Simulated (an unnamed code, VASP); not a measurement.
## One calculation of S, two programs

INCAR

```
PREC = Accurate
ENCUT = 400
EDIFF = 1E-6
ISMEAR = -1
SIGMA = 0.01
LREAL = F
LASPH = T
NELM = 200
ALGO = Normal
ISIF = 2
LWAVE = F
LCHARG = F
ISPIN = 2
MAGMOM = 0.01
LORBIT = 11
GGA = PE
ISYM = 0
NBANDS = 13
GGA_COMPAT = F
```

The input KPOINTS:

```
regular mesh
0
Gamma
  1 1 1
```

File POSCAR:

```
S
1.0
   14.0000000000      0.0000000000      0.0000000000
    0.0000000000     14.4000000000      0.0000000000
    0.0000000000      0.0000000000     14.8000000000
S
1
Direct
    0.5000000000      0.5000000000      0.5000000000
```

Input for the unnamed code:

```yaml
crystal:
  lattice:
    - [14.0, 0.0, 0.0]
    - [0.0, 14.4, 0.0]
    - [0.0, 0.0, 14.8]
  atoms:
    - { symbol: S, position: [0.5, 0.5, 0.5], spin: 0.01 }
  symmetry: { detect: false, time_reversal: true }
hamiltonian:
  xc: pbe
  pseudopotentials:
    kind: paw
    paw:
      S: "pseudopotentials/S.paw"
basis:
  ecutwfc: 420
  fft_grid_basis: typed
kpoints:
  mp_grid: { grid: [1, 1, 1], shift: [0, 0, 0] }
magnetization:
  spin_polarized: true
scf:
  occupations: { method: fermi_dirac, width: 0.01 }
```

Alike in both runs: task single point; functional PBE; k mesh 1 × 1 × 1; occupations fermi-dirac, width 0.01 eV; collinear spin.

|  | VASP | unnamed code |
| --- | --- | --- |
| version | VASP 6.6.1 | unnamed code |
| potentials or method | VASP PAW PBE potentials, release 64 (S) | plane waves (420 eV) with PAW, scalar-relativistic |
| plane-wave cutoff (eV) | 400 | 420 |
| valence electrons in the cell | 6 | 6 |

|  | VASP | unnamed code | unnamed code less VASP |
| --- | --- | --- | --- |
| gap on the k mesh at the Fermi level (eV) | 6.58 | 0.52 | -6.058 |
| net moment per atom (μB) | 0.00 | 2.00 | +2.000 |
| size of the moment on the site where the two differ most (μB) | 0.01 | 2.00 | +1.995 |

The net moments are unlike, so the other rows may belong to different states. Site moments also hang on the region over which each program counts them. The unnamed code's warnings: stability check not made.

Run times:

|  | unnamed code | VASP |
| --- | --- | --- |
| wall time | 19 s | not given |
| run on | 4 threads | 1 core |
| processor | Arm Neoverse V1 | Intel Xeon Platinum 8488C (Sapphire Rapids) |
| launch command | `dft run input.yaml --threads 4 --pin off --max-ram 8192MiB --backend cpu --events-out ev --progress --plain --runs-dir out` | `mpirun -np 1 vasp_gam > vasp.out` |

Each run was timed once on a host shared with other jobs, which can slow it. A time includes anything else that the run computed. The unnamed code was a development build.
